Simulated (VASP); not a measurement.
# SnTe (Fm-3m) in VASP: a series of runs

Aim: see how the results for SnTe move with the level of theory and the settings. Levels: PBEsol, r2SCAN. Tasks: single point.

All numbers are computed with VASP 6.6.1; they aren't measurements. Logs are shortened: lines on timing, memory, paths and dates and some standing lists are left out, and cuts for length are marked.

### 1 The cell of the first run

Symmetry: Fm-3m, No. 225, cubic system. The conventional cell has a = 6.284 Å, b = 6.284 Å, c = 6.284 Å, α = 90.00°, β = 90.00°, γ = 90.00°. Within 4.1 Å of Te (site symmetry m-3m) lie 6 Sn at 3.14 Å. Within 4.1 Å of Sn (site symmetry m-3m) lie 6 Te at 3.14 Å.

### 2 Single point, PBEsol

Input file INCAR:

```
SYSTEM = SnTe
PREC     = Accurate       ! precision mode
ENCUT    = 520            ! plane-wave cutoff, eV
EDIFF    = 1E-7           ! SCF threshold, eV
ISMEAR   = -1             ! smearing method
SIGMA    = 0.05           ! smearing width, eV
LREAL    = Auto         
LASPH    = .TRUE.         ! aspherical terms in the spheres
NELM     = 100            ! most SCF steps
ALGO     = Normal         ! electronic algorithm
ISIF     = 2              ! what is computed and relaxed
LWAVE    = .FALSE.        ! write WAVECAR
LCHARG   = .FALSE.        ! write CHGCAR
GGA      = PS             ! functional
NBANDS   = 358            ! bands
ISYM     = 0            
LUSENCCL = .FALSE.
```

Input file KPOINTS:

```
Automatic mesh
0
Gamma
  1 1 1
  0.25 0.25 0.25
```

Input file POSCAR:

```
SnTe
1.0
   12.5689980000      0.0000000000      0.0000000000
    0.0000000000     12.5689980000      0.0000000000
    0.0000000000      0.0000000000     12.5689980000
Te Sn
32 32
Direct
    0.2500000000      0.0000000000      0.0000000000
    0.2500000000      0.0000000000      0.5000000000
    0.2500000000      0.5000000000      0.0000000000
    0.2500000000      0.5000000000      0.5000000000
    0.7500000000      0.0000000000      0.0000000000
    0.7500000000      0.0000000000      0.5000000000
    0.7500000000      0.5000000000      0.0000000000
    0.7500000000      0.5000000000      0.5000000000
    0.0000000000      0.2500000000      0.0000000000
    0.0000000000      0.2500000000      0.5000000000
    0.0000000000      0.7500000000      0.0000000000
    0.0000000000      0.7500000000      0.5000000000
    0.5000000000      0.2500000000      0.0000000000
    0.5000000000      0.2500000000      0.5000000000
    0.5000000000      0.7500000000      0.0000000000
    0.5000000000      0.7500000000      0.5000000000
    0.0000000000      0.0000000000      0.2500000000
    0.0000000000      0.0000000000      0.7500000000
    0.0000000000      0.5000000000      0.2500000000
    0.0000000000      0.5000000000      0.7500000000
    0.5000000000      0.0000000000      0.2500000000
    0.5000000000      0.0000000000      0.7500000000
    0.5000000000      0.5000000000      0.2500000000
    0.5000000000      0.5000000000      0.7500000000
    0.2500000000      0.2500000000      0.2500000000
    0.2500000000      0.2500000000      0.7500000000
    0.2500000000      0.7500000000      0.2500000000
    0.2500000000      0.7500000000      0.7500000000
    0.7500000000      0.2500000000      0.2500000000
    0.7500000000      0.2500000000      0.7500000000
    0.7500000000      0.7500000000      0.2500000000
    0.7500000000      0.7500000000      0.7500000000
    0.0000000000      0.0000000000      0.0000000000
    0.0000000000      0.0000000000      0.5000000000
    0.0000000000      0.5000000000      0.0000000000
    0.0000000000      0.5000000000      0.5000000000
    0.5000000000      0.0000000000      0.0000000000
    0.5000000000      0.0000000000      0.5000000000
    0.5000000000      0.5000000000      0.0000000000
    0.5000000000      0.5000000000      0.5000000000
    0.2500000000      0.2500000000      0.0000000000
    0.2500000000      0.2500000000      0.5000000000
    0.2500000000      0.7500000000      0.0000000000
    0.2500000000      0.7500000000      0.5000000000
    0.7500000000      0.2500000000      0.0000000000
    0.7500000000      0.2500000000      0.5000000000
    0.7500000000      0.7500000000      0.0000000000
    0.7500000000      0.7500000000      0.5000000000
    0.2500000000      0.0000000000      0.2500000000
    0.2500000000      0.0000000000      0.7500000000
    0.2500000000      0.5000000000      0.2500000000
    0.2500000000      0.5000000000      0.7500000000
    0.7500000000      0.0000000000      0.2500000000
    0.7500000000      0.0000000000      0.7500000000
    0.7500000000      0.5000000000      0.2500000000
    0.7500000000      0.5000000000      0.7500000000
    0.0000000000      0.2500000000      0.2500000000
    0.0000000000      0.2500000000      0.7500000000
    0.0000000000      0.7500000000      0.2500000000
    0.0000000000      0.7500000000      0.7500000000
    0.5000000000      0.2500000000      0.2500000000
    0.5000000000      0.2500000000      0.7500000000
    0.5000000000      0.7500000000      0.2500000000
    0.5000000000      0.7500000000      0.7500000000
```

Potentials or basis: VASP PAW PBE potentials, release 64 (Te, Sn_d).

The run is started by

```console
cat potpaw_PBE.64/Te/POTCAR potpaw_PBE.64/Sn_d/POTCAR > POTCAR
mpirun -np 1 vasp_std > vasp.out
```

OUTCAR:

```text
SYSTEM = SnTe
   PREC = Accurate
   ENCUT = 520
   EDIFF = 1E-7
   ISMEAR = -1
   LREAL = Auto
   LASPH = .TRUE.
   NELM = 100
   ISIF = 2
   GGA = PS
   ISYM = 0

 ion  position               nearest neighbor table
   1  0.250  0.000  0.000-  33 3.14  37 3.14  41 3.14  43 3.14  49 3.14  50 3.14
   2  0.250  0.000  0.500-  34 3.14  38 3.14  42 3.14  44 3.14  49 3.14  50 3.14
   3  0.250  0.500  0.000-  35 3.14  39 3.14  41 3.14  43 3.14  51 3.14  52 3.14
   4  0.250  0.500  0.500-  36 3.14  40 3.14  42 3.14  44 3.14  51 3.14  52 3.14
   5  0.750  0.000  0.000-  33 3.14  37 3.14  45 3.14  47 3.14  53 3.14  54 3.14
   6  0.750  0.000  0.500-  34 3.14  38 3.14  46 3.14  48 3.14  53 3.14  54 3.14
[... 56 lines left out ...]
  63  0.500  0.750  0.250-  15 3.14  16 3.14  21 3.14  23 3.14  27 3.14  31 3.14
  64  0.500  0.750  0.750-  15 3.14  16 3.14  22 3.14  24 3.14  28 3.14  32 3.14

IMPORTANT INFORMATION: All symmetrisations will be switched off!
NOSYMM: (Re-)initialisation of all symmetry stuff for point group C_1.

----------------------------------------------------------------------------------------

                                     Primitive cell

  volume of cell :    1985.6467

  direct lattice vectors                    reciprocal lattice vectors
    12.568998000  0.000000000  0.000000000     0.079560837  0.000000000  0.000000000
     0.000000000 12.568998000  0.000000000     0.000000000  0.079560837  0.000000000
     0.000000000  0.000000000 12.568998000     0.000000000  0.000000000  0.079560837

  length of vectors
    12.568998000 12.568998000 12.568998000     0.079560837  0.079560837  0.079560837

  position of ions in fractional coordinates (direct lattice)
     0.250000000  0.000000000  0.000000000
     0.250000000  0.000000000  0.500000000
     0.250000000  0.500000000  0.000000000
     0.250000000  0.500000000  0.500000000
     0.750000000  0.000000000  0.000000000
     0.750000000  0.000000000  0.500000000
[... 56 lines left out ...]
     0.500000000  0.750000000  0.250000000
     0.500000000  0.750000000  0.750000000

  ion indices of the primitive-cell ions
   primitive index   ion index
                 1           1
                 2           2
                 3           3
                 4           4
                 5           5
                 6           6
[... 56 lines left out ...]
                63          63
                64          64

----------------------------------------------------------------------------------------

 KPOINTS: Automatic mesh

Automatic generation of k-mesh.
 Grid dimensions read from file:
 generate k-points for:    1    1    1

 Generating k-lattice:

  Cartesian coordinates                     Fractional coordinates (reciprocal lattice)
     0.079560837  0.000000000  0.000000000     1.000000000  0.000000000  0.000000000
     0.000000000  0.079560837  0.000000000     0.000000000  1.000000000  0.000000000
     0.000000000  0.000000000  0.079560837     0.000000000  0.000000000  1.000000000

  Length of vectors
     0.079560837  0.079560837  0.079560837

  Shift w.r.t. Gamma in fractional coordinates (k-lattice)
     0.250000000  0.250000000  0.250000000

 Subroutine IBZKPT returns following result:
 ===========================================

 Found      4 irreducible k-points:

 Following reciprocal coordinates:
            Coordinates               Weight
  0.250000  0.250000  0.250000      2.000000
 -0.250000  0.250000  0.250000      2.000000
 -0.250000 -0.250000  0.250000      2.000000
  0.250000 -0.250000  0.250000      2.000000
   k-points           NKPTS =      4   k-points in BZ     NKDIM =      4   number of bands    NBANDS=    358
   number of dos      NEDOS =    301   number of ions     NIONS =     64
   total plane-waves  NPLWV = 884736
   dimension x,y,z NGX =    96 NGY =   96 NGZ =   96
   dimension x,y,z NGXF=   192 NGYF=  192 NGZF=  192
   ions per type =              32  32
   NGX,Y,Z   is equivalent  to a cutoff of  12.70, 12.70, 12.70 a.u.
   NGXF,Y,Z  is equivalent  to a cutoff of  25.40, 25.40, 25.40 a.u.
 SYSTEM =  SnTe
   PREC   = accura    normal or accurate (medium, high low for compatibility)
   ISTART =      0    job   : 0-new  1-cont  2-samecut
   ICHARG =      2    charge: 1-file 2-atom 10-const
   ISPIN  =      1    spin polarized calculation?
   LNONCOLLINEAR =      F non collinear calculations
   LSORBIT =      F    spin-orbit coupling
   LASPH  =      T    aspherical Exc in radial PAW
   ENCUT  =  520.0 eV  38.22 Ry    6.18 a.u.  23.37 23.37 23.37*2*pi/ulx,y,z
   NELM   =    100;   NELMIN=  2; NELMDL= -5     # of ELM steps
   EDIFF  = 0.1E-06   stopping-criterion for ELM
   LREAL  =      T    real-space projection
   EDIFFG = 0.1E-05   stopping-criterion for IOM
   NSW    =      0    number of steps for IOM
   IBRION =     -1    ionic relax: 0-MD 1-quasi-New 2-CG
   NFREE  =      0    steps in history (QN), initial steepest desc. (CG)
   ISIF   =      2    stress and relaxation
   ISYM   =      0    0-nonsym 1-usesym 2-fastsym
   POTIM  = 0.5000    time-step for ionic-motion
   TEBEG  =    0.0;   TEEND  =   0.0 temperature during run
   PSTRESS=    0.0 pullay stress
   NELECT =     640.0000    total number of electrons
   NUPDOWN=      -1.0000    fix difference up-down
   EMIN   =  10.00;   EMAX   =-10.00  energy-range for DOS
   EFERMI =   0.00;   METHOD = LEGACY
   ISMEAR =    -1;   SIGMA  =   0.05  broadening in eV -4-tet -1-fermi 0-gaus
   EFERMI_NEDOS =   21; number of points for ismear=-14 and -15
   IALGO  =     38    algorithm
   IMIX   =      4    mixing-type and parameters
     AMIX     =   0.40;   BMIX     =  1.00
     AMIX_MAG =   1.60;   BMIX_MAG =  1.00
  volume/ion in A,a.u.               =      31.03       209.37
  Fermi-wavevector in a.u.,A,eV,Ry     =   1.122451  2.121125 17.141938  1.259897
  Thomas-Fermi vector in A             =   2.259111
   LORBIT       =      0    0 simple, 1 ext, 2 COOP (PROOUT), +10 PAW based schemes
   GGA     = PS    functional components
   LHFCALC =     F    Hartree Fock is set to
   AEXX    =    0.0000 exact exchange contribution
   IVDW    =     0    specifies the selected vdW correction
   LEPSILON=     F    determine dielectric tensor
   LRPA    =     F    only Hartree local field effects (RPA)
 non-spin polarized calculation
  energy-cutoff  :      520.00
  volume of cell :     1985.65
 maximum number of plane-waves:     53388
 NGX is ok and might be reduce to    96

 number of electron     639.9999605 magnetization

 Free energy of the ion-electron system (eV)
  ---------------------------------------------------
  ext. energy  EPLUGINS =         0.00000000
  ---------------------------------------------------
  free energy    TOTEN  =      -266.84711617 eV

  energy without entropy =     -266.84429313  energy(sigma->0) =     -266.84570465

 E-fermi :   6.9977     XC(G=0):  -9.6874

 val. band max:        6.6216986565   @ k =  -0.2500   0.2500   0.2500
 cond. band min:       7.3747121167   @ k =   0.2500   0.2500   0.2500
 fundamental gap:      0.7530134603
 Fermi energy:         6.9977312855

 k-point     1 :       0.2500    0.2500    0.2500
  band No.  band energies     occupation
      1     -14.8942      2.00000
      2     -14.8942      2.00000
      3     -14.8942      2.00000
      4     -14.8904      2.00000
      5     -14.8904      2.00000
      6     -14.8903      2.00000
[... 324 lines left out ...]
    331       7.7337      0.00000
    332       7.7337      0.00000

 k-point     2 :      -0.2500    0.2500    0.2500
  band No.  band energies     occupation
      1     -14.8942      2.00000
      2     -14.8942      2.00000
      3     -14.8942      2.00000
      4     -14.8904      2.00000
      5     -14.8904      2.00000
      6     -14.8903      2.00000
[... 324 lines left out ...]
    331       7.7337      0.00000
    332       7.7337      0.00000

 k-point     3 :      -0.2500   -0.2500    0.2500
  band No.  band energies     occupation
      1     -14.8942      2.00000
      2     -14.8942      2.00000
      3     -14.8942      2.00000
      4     -14.8904      2.00000
      5     -14.8904      2.00000
      6     -14.8904      2.00000
[... 324 lines left out ...]
    331       7.7337      0.00000
    332       7.7337      0.00000

 k-point     4 :       0.2500   -0.2500    0.2500
  band No.  band energies     occupation
      1     -14.8942      2.00000
      2     -14.8942      2.00000
      3     -14.8942      2.00000
      4     -14.8904      2.00000
      5     -14.8904      2.00000
      6     -14.8903      2.00000
[... 324 lines left out ...]
    331       7.7337      0.00000
    332       7.7337      0.00000
 [bands above 332 left out]

------------------------ aborting loop because EDIFF is reached ----------------------------------------

  FORCE on cell =-STRESS in cart. coord.  units (eV):
  Direction    XX          YY          ZZ          XY          YZ          ZX
  --------------------------------------------------------------------------------------
  -------------------------------------------------------------------------------------
  Total        3.2028032      3.2028133      3.2028101      0.0000025      0.0000030     -0.0000023
  in kB        2.5842759      2.5842840      2.5842814      0.0000020      0.0000024     -0.0000018
  external PRESSURE =       2.5842804 kB  Pullay stress =       0.0000000 kB

 VOLUME and BASIS-vectors are now :
 -----------------------------------------------------------------------------
  energy-cutoff  :      520.00
  volume of cell :     1985.65
      direct lattice vectors                 reciprocal lattice vectors
    12.568998000  0.000000000  0.000000000     0.079560837  0.000000000  0.000000000
     0.000000000 12.568998000  0.000000000     0.000000000  0.079560837  0.000000000
     0.000000000  0.000000000 12.568998000     0.000000000  0.000000000  0.079560837

 POSITION                                       TOTAL-FORCE (eV/Angst)
 -----------------------------------------------------------------------------------
      3.14225      0.00000      0.00000        -0.000001     -0.000002     -0.000000
      3.14225      0.00000      6.28450         0.000001      0.000000     -0.000001
      3.14225      6.28450      0.00000         0.000001      0.000002     -0.000000
      3.14225      6.28450      6.28450         0.000001      0.000000     -0.000000
      9.42675      0.00000      0.00000         0.000002      0.000000     -0.000002
      9.42675      0.00000      6.28450        -0.000001     -0.000001      0.000002
[... 56 lines left out ...]
      6.28450      9.42675      3.14225        -0.000001     -0.000000     -0.000001
      6.28450      9.42675      9.42675        -0.000001      0.000000      0.000001
 -----------------------------------------------------------------------------------
    total drift:                               -0.000000      0.000001     -0.000005

  FREE ENERGIE OF THE ION-ELECTRON SYSTEM (eV)
  ---------------------------------------------------
  free  energy   TOTEN  =      -266.8471161673 eV

  energy  without entropy=     -266.8442931292  energy(sigma->0) =     -266.84570465
```

It took 5.6 min on 1 × NVIDIA H100 80GB with 1 thread of AMD EPYC 7R13 (Zen 3), shared host; peak memory 3.1 GiB.

Results:

```
Free energy            : -266.8471 eV
Pressure               : 0.3 GPa
Band gap on the k mesh : 0.75 eV
```

Caveat: semilocal functionals underestimate gaps, and a narrow one can read as zero; the PAW data sets were made with another functional, which shifts forces and pressure a little; spin-orbit coupling is left out, which moves the levels of the heavy elements; a shifted mesh leaves out Γ, where band edges can lie.

(Continued in part 2 of 2.)
